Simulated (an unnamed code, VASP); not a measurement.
Two plane-wave programs on AlRu

```
Al Ru
1.0
     2.93776    0.02248   -0.00761
     0.02248    2.95944    0.01955
    -0.00761    0.01955    2.95178
Al Ru
1 1
Direct
  0.05637 0.05800 0.87033
  0.44363 0.44200 0.62967
```

Change from the starting cell: all atoms moved at random, sigma 0.4 Å a component, cell strained at random, sigma 0.01; relaxed back.

Alike in both runs: task relaxation of cell and atoms; functional LDA; k mesh 12 × 12 × 12; occupations gaussian, width 0.15 eV; no spin polarisation.

|  | VASP | unnamed code |
| --- | --- | --- |
| version | VASP 6.6.1 | unnamed code |
| potentials or method | VASP PAW LDA potentials, release 64 (Al, Ru_pv) | scalar-relativistic, plane waves, PAW |
| plane-wave cutoff (eV) | 600 | 420 |
| valence electrons in the cell | 17 | 19 |

The unnamed code gave:

* gap on the k mesh at the Fermi level, each at its own relaxed structure (eV): none
* relaxed volume (Å³/atom): 12.88
* relaxed length of the cell vector where the two differ most in proportion (Å): 2.953

Question: Estimate VASP's values.

Answer: gap on the k mesh at the Fermi level, each at its own relaxed structure (eV): none; relaxed volume (Å³/atom): 12.91; relaxed length of the cell vector where the two differ most in proportion (Å): 2.956.

LDA's correlation is that of Perdew and Zunger in VASP and of Perdew and Wang (1992) in the unnamed code. A gap of «none» marks a metal or a gap that the smearing closes. VASP's potentials hold 17 valence electrons a cell and the unnamed code's 19, so a difference there can come from the potentials and not from the codes.

How long it took:

- unnamed code: 196 s of wall time on 1 thread of an Intel Xeon Platinum 8259CL (Skylake/Cascade Lake), started by `dft run input.yaml --threads 1 --pin off --max-ram 2560MiB --backend cpu --events-out ev --progress --plain --runs-dir out`.

Each time is that of a single run on a shared host, so it is rough. The unnamed code's time covers its whole relaxation, of 6 steps. The unnamed code was a development build. These times show the scale of the cost.
